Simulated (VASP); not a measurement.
# Sc3H2 (Cmmm) in VASP: relaxation of cell and atoms with PBE

Aim: the relaxation of cell and atoms of Sc3H2 with PBE.

Program: VASP 6.6.1. These are calculated values, not measurements. Logs are shortened: lines on timing, memory, paths and dates and some standing lists are left out, and cuts for length are marked.

### 1 The cell of the first run

It takes space group Cmmm (No. 65, orthorhombic). Conventional cell: a = 5.102 Å, b = 8.871 Å, c = 3.227 Å, α = 90.00°, β = 90.00°, γ = 90.00°. Sc (site symmetry m2m) has 4 H at 2.19 Å and 3 Sc at 2.93 to 2.96 Å within 3.0 Å. Sc (site symmetry mmm) has 4 H at 2.56 Å and 14 Sc at 3.23 to 3.38 Å within 3.4 Å. H (site symmetry 2/m) has 6 Sc at 2.19 to 2.56 Å and 2 H at 2.55 Å within 2.9 Å.

### 2 Relaxation of cell and atoms, PBE

INCAR reads:

```
SYSTEM = Sc3H2
ALGO = Normal ; EDIFF = 1E-7
EDIFFG = -0.025 ; ENCUT = 500
GGA = PE ; GGA_COMPAT = .False.
IBRION = 2 ; ISIF = 3
ISMEAR = 0 ; LASPH = .True.
LCHARG = .False. ; LREAL = .False.
LWAVE = .False. ; NELM = 120
NELMIN = 4 ; NSW = 90
PREC = Accurate ; SIGMA = 0.1
```

KPOINTS reads:

```
k-points
0
Gamma
  8 8 10
  0 0 0
```

POSCAR reads:

```
Sc3H2
1.0
    4.4354269292     -2.5508906292      0.0024140369
    4.4354269292      2.5508906292      0.0024140369
   -0.0017455203      0.0000000000      3.2273789155
Sc H
3 2
Direct
    0.3348327617      0.3348327617      1.0000037118
    0.0000000000      0.0000000000      0.5000000000
    0.6651672383      0.6651672383     -0.0000037118
    0.0000000000      0.5000000000      0.5000000000
    0.5000000000      0.0000000000      0.5000000000
```

Potentials or basis: VASP PAW PBE potentials, release 64 (Sc_sv, H).

Command:

```sh
cat potpaw_PBE.64/Sc_sv/POTCAR potpaw_PBE.64/H/POTCAR > POTCAR
mpirun -np 1 vasp_std > vasp.out
```

OUTCAR:

```text
SYSTEM = Sc3H2
   EDIFF = 1E-7
   EDIFFG = -0.025
   ENCUT = 500
   GGA = PE
   IBRION = 2
   ISIF = 3
   ISMEAR = 0
   LASPH = .True.
   LREAL = .False.
   NELM = 120
   NELMIN = 4
   NSW = 90
   PREC = Accurate

 ion  position               nearest neighbor table
   1  0.335  0.335  0.000-   3 2.93   3 2.96   3 2.96   2 3.36   2 3.36   2 3.36   2 3.36   2 3.38
                             2 3.38
   2  0.000  0.000  0.500-   3 3.36   3 3.36   1 3.36   1 3.36   1 3.36   3 3.36   1 3.36   3 3.36
                             1 3.38   3 3.38   1 3.38   3 3.38
   3  0.665  0.665  1.000-   1 2.93   1 2.96   1 2.96   2 3.36   2 3.36   2 3.36   2 3.36   2 3.38
                             2 3.38
   4  0.000  0.500  0.500-
   5  0.500  0.000  0.500-

  LATTYP: Found a base centered orthorhombic cell.
 ALAT       =     5.1017812584
 B/A-ratio  =     1.7387760711
 C/A-ratio  =     0.6325985424

  Lattice vectors:

 A1 = (  -4.4354269292,  -2.5508906292,  -0.0024140369)
 A2 = (   4.4354269292,  -2.5508906292,   0.0024140369)
 A3 = (  -0.0017455203,   0.0000000000,   3.2273789155)

Analysis of symmetry for initial positions (statically):
=====================================================================
 Subroutine PRICEL returns:
 Original cell was already a primitive cell.

 Routine SETGRP: Setting up the symmetry group for a
 base centered orthorhombic supercell.

 Subroutine GETGRP returns: Found  8 space group operations
 (whereof  8 operations were pure point group operations)
 out of a pool of  8 trial point group operations.

The static configuration has the point symmetry D_2h.

Analysis of symmetry for dynamics (positions and initial velocities):
=====================================================================
 Subroutine PRICEL returns:
 Original cell was already a primitive cell.

 Routine SETGRP: Setting up the symmetry group for a
 base centered orthorhombic supercell.

 Subroutine GETGRP returns: Found  8 space group operations
 (whereof  8 operations were pure point group operations)
 out of a pool of  8 trial point group operations.

The dynamic configuration has the point symmetry D_2h.

 Subroutine INISYM returns: Found  8 space group operations
 (whereof  8 operations are pure point group operations),
 and found     1 'primitive' translations

----------------------------------------------------------------------------------------

                                     Primitive cell

  volume of cell :      73.0310

  direct lattice vectors                    reciprocal lattice vectors
     4.435426929 -2.550890629  0.002414037     0.112728687 -0.196009972  0.000060969
     4.435426929  2.550890629  0.002414037     0.112728687  0.196009972  0.000060969
    -0.001745520  0.000000000  3.227378916    -0.000168639  0.000000000  0.309848869

  length of vectors
     5.116645471  5.116645471  3.227379388     0.226114284  0.226114284  0.309848915

  position of ions in fractional coordinates (direct lattice)
     0.334832762  0.334832762  0.000003712
     0.000000000  0.000000000  0.500000000
     0.665167238  0.665167238  0.999996288
     0.000000000  0.500000000  0.500000000
     0.500000000  0.000000000  0.500000000

  ion indices of the primitive-cell ions
   primitive index   ion index
                 1           1
                 2           2
                 3           3
                 4           4
                 5           5

----------------------------------------------------------------------------------------

 KPOINTS: k-points

Automatic generation of k-mesh.
 Grid dimensions read from file:
 generate k-points for:    8    8   10

 Generating k-lattice:

  Cartesian coordinates                     Fractional coordinates (reciprocal lattice)
     0.014091086 -0.024501246  0.000007621     0.125000000  0.000000000  0.000000000
     0.014091086  0.024501246  0.000007621     0.000000000  0.125000000  0.000000000
    -0.000016864  0.000000000  0.030984887     0.000000000  0.000000000  0.100000000

  Length of vectors
     0.028264286  0.028264286  0.030984891

  Shift w.r.t. Gamma in fractional coordinates (k-lattice)
     0.000000000  0.000000000  0.000000000

 Subroutine IBZKPT returns following result:
 ===========================================

 Found    126 irreducible k-points:

 Following reciprocal coordinates:
            Coordinates               Weight
  0.000000  0.000000  0.000000      1.000000
  0.125000 -0.000000  0.000000      4.000000
  0.250000 -0.000000  0.000000      4.000000
  0.375000 -0.000000  0.000000      4.000000
  0.500000 -0.000000  0.000000      2.000000
  0.125000  0.125000  0.000000      2.000000
[... 16 lines left out ...]
  0.125000 -0.000000  0.100000      8.000000
  0.250000 -0.000000  0.100000      8.000000
 [... further k-points ...]
   k-points           NKPTS =    126   k-points in BZ     NKDIM =    126   number of bands    NBANDS=     21
   number of dos      NEDOS =    301   number of ions     NIONS =      5
   total plane-waves  NPLWV =  38400
   dimension x,y,z NGX =    40 NGY =   40 NGZ =   24
   dimension x,y,z NGXF=    80 NGYF=   80 NGZF=   48
   ions per type =               3   2
   NGX,Y,Z   is equivalent  to a cutoff of  13.00, 13.00, 12.36 a.u.
   NGXF,Y,Z  is equivalent  to a cutoff of  25.99, 25.99, 24.73 a.u.
 SYSTEM =  Sc3H2
   PREC   = accura    normal or accurate (medium, high low for compatibility)
   ISTART =      0    job   : 0-new  1-cont  2-samecut
   ICHARG =      2    charge: 1-file 2-atom 10-const
   ISPIN  =      1    spin polarized calculation?
   LNONCOLLINEAR =      F non collinear calculations
   LSORBIT =      F    spin-orbit coupling
   LASPH  =      T    aspherical Exc in radial PAW
   ENCUT  =  500.0 eV  36.75 Ry    6.06 a.u.   9.33  9.33  5.88*2*pi/ulx,y,z
   NELM   =    120;   NELMIN=  4; NELMDL= -5     # of ELM steps
   EDIFF  = 0.1E-06   stopping-criterion for ELM
   LREAL  =      F    real-space projection
   EDIFFG = -.3E-01   stopping-criterion for IOM
   NSW    =     90    number of steps for IOM
   IBRION =      2    ionic relax: 0-MD 1-quasi-New 2-CG
   NFREE  =      1    steps in history (QN), initial steepest desc. (CG)
   ISIF   =      3    stress and relaxation
   ISYM   =      2    0-nonsym 1-usesym 2-fastsym
   POTIM  = 0.5000    time-step for ionic-motion
   TEBEG  =    0.0;   TEEND  =   0.0 temperature during run
   PSTRESS=    0.0 pullay stress
   NELECT =      35.0000    total number of electrons
   NUPDOWN=      -1.0000    fix difference up-down
   EMIN   =  10.00;   EMAX   =-10.00  energy-range for DOS
   EFERMI =   0.00;   METHOD = LEGACY
   ISMEAR =     0;   SIGMA  =   0.10  broadening in eV -4-tet -1-fermi 0-gaus
   EFERMI_NEDOS =   21; number of points for ismear=-14 and -15
   IALGO  =     38    algorithm
   IMIX   =      4    mixing-type and parameters
     AMIX     =   0.40;   BMIX     =  1.00
     AMIX_MAG =   1.60;   BMIX_MAG =  1.00
  volume/ion in A,a.u.               =      14.61        98.57
  Fermi-wavevector in a.u.,A,eV,Ry     =   1.281135  2.420995 22.331353  1.641308
  Thomas-Fermi vector in A             =   2.413523
   LORBIT       =      0    0 simple, 1 ext, 2 COOP (PROOUT), +10 PAW based schemes
   GGA     = PE    functional components
   LHFCALC =     F    Hartree Fock is set to
   AEXX    =    0.0000 exact exchange contribution
   IVDW    =     0    specifies the selected vdW correction
   LEPSILON=     F    determine dielectric tensor
   LRPA    =     F    only Hartree local field effects (RPA)
 conjugate gradient relaxation of ions
 non-spin polarized calculation
 Gauss-broadening in eV      SIGMA  =   0.10
  energy-cutoff  :      500.00
  volume of cell :       73.03
 maximum number of plane-waves:      1884
 NGX is ok and might be reduce to    40

--------------------------------------- Ionic step        1  -------------------------------------------

 number of electron      35.0000004 magnetization

 Free energy of the ion-electron system (eV)
  ---------------------------------------------------
  ext. energy  EPLUGINS =         0.00000000
  ---------------------------------------------------
  free energy    TOTEN  =       -27.04197006 eV

  energy without entropy =      -27.02439543  energy(sigma->0) =      -27.03318275

------------------------ aborting loop because EDIFF is reached ----------------------------------------

  FORCE on cell =-STRESS in cart. coord.  units (eV):
  Direction    XX          YY          ZZ          XY          YZ          ZX
  --------------------------------------------------------------------------------------
  -------------------------------------------------------------------------------------
  Total       -0.0338115      0.0361887     -0.0100985      0.0000000      0.0000000     -0.0000129
  in kB       -0.7417666      0.7939196     -0.2215434      0.0000000      0.0000000     -0.0002839
  external PRESSURE =      -0.0564635 kB  Pullay stress =       0.0000000 kB
[... 63 lines left out ...]
  energy  without entropy=      -27.0247908974  energy(sigma->0) =      -27.03349849

--------------------------------------- Ionic step        3  -------------------------------------------

 number of electron      35.0000004 magnetization

 Free energy of the ion-electron system (eV)
  ---------------------------------------------------
  ext. energy  EPLUGINS =         0.00000000
  ---------------------------------------------------
  free energy    TOTEN  =       -27.04230782 eV

  energy without entropy =      -27.02505587  energy(sigma->0) =      -27.03368185

 E-fermi :   4.2887     XC(G=0): -10.2944

 val. band max:        4.2821522307   @ k =   0.3750  -0.0000   0.1000
 cond. band min:       4.2954263659   @ k =   0.3750   0.1250  -0.0000
 fundamental gap:      0.0132741352
 Fermi energy:         4.2887210628

 k-point     1 :       0.0000    0.0000    0.0000
  band No.  band energies     occupation
      1     -45.2865      2.00000
      2     -45.1355      2.00000
      3     -45.0417      2.00000
      4     -24.0513      2.00000
      5     -23.9548      2.00000
      6     -23.9388      2.00000
[... 550 lines left out ...]
      5     -23.9856      2.00000
      6     -23.8754      2.00000
[... 13 lines left out ...]
     20       5.5740      0.00000
     21       5.6518      0.00000

 [... further k-points ...]

------------------------ aborting loop because EDIFF is reached ----------------------------------------

  FORCE on cell =-STRESS in cart. coord.  units (eV):
  Direction    XX          YY          ZZ          XY          YZ          ZX
  --------------------------------------------------------------------------------------
  -------------------------------------------------------------------------------------
  Total        0.0119440     -0.0278152     -0.0140087      0.0000000      0.0000000      0.0000141
  in kB        0.2620724     -0.6103124     -0.3073742      0.0000000      0.0000000      0.0003089
  external PRESSURE =      -0.2185381 kB  Pullay stress =       0.0000000 kB
[... 20 lines left out ...]
  FREE ENERGIE OF THE ION-ELECTRON SYSTEM (eV)
  ---------------------------------------------------
  free  energy   TOTEN  =       -27.0423078204 eV

  energy  without entropy=      -27.0250558704  energy(sigma->0) =      -27.03368185

 reached required accuracy - stopping structural energy minimisation
```

Run time: 11 min. Hardware: 1 thread of AMD EPYC 9755, shared host; peak memory 0.26 GiB.

Results:

```yaml
Free_energy: -27.0423 eV
Relaxed_volume: 14.60 Å³/atom
Relaxed_cell: a = 5.115 Å, b = 5.115 Å, c = 3.227 Å, α = 90.00°, β = 90.00°, γ = 59.88°
Space_group_after_relaxing_to_0.1_Å: Cmmm (No. 65)
Energy_gained_by_relaxing: 0.1 meV/atom
Ionic_steps: 3
Pressure_after_relaxing: 0.0 GPa
Largest_force_after_relaxing: 0.006 eV/Å
Band_gap_on_the_k_mesh: zero (an odd number of electrons rules out a gap without spin polarisation)
```

Forces on the atoms (eV/Å):
```
Sc   0.006  0.000  0.000
Sc   0.000  0.000  0.000
Sc  -0.006  0.000  0.000
H    0.000  0.000  0.000
H    0.000  0.000  0.000
```

The path:
| step | energy change (eV) | largest force (eV/Å) | pressure (GPa) | volume (Å³) |
| --- | --- | --- | --- | --- |
| 1 | 0.0000 | 0.0537 | -0.01 | 73.03 |
| 2 | -0.0002 | 0.0307 | -0.01 | 73.03 |
| 3 | -0.0003 | 0.0064 | -0.02 | 73.02 |

Final structure:
```yaml
crystal:
  lattice:
    - [4.43244, -2.55273, 0.00241]
    - [4.43244, 2.55273, 0.00241]
    - [-0.00175, 0.00000, 3.22673]
  atoms:
    - { symbol: Sc, position: [0.33544, 0.33544, 0.00000] }
    - { symbol: Sc, position: [0.00000, 0.00000, 0.50000] }
    - { symbol: Sc, position: [0.66456, 0.66456, 0.00000] }
    - { symbol: H, position: [0.00000, 0.50000, 0.50000] }
    - { symbol: H, position: [0.50000, 0.00000, 0.50000] }
```
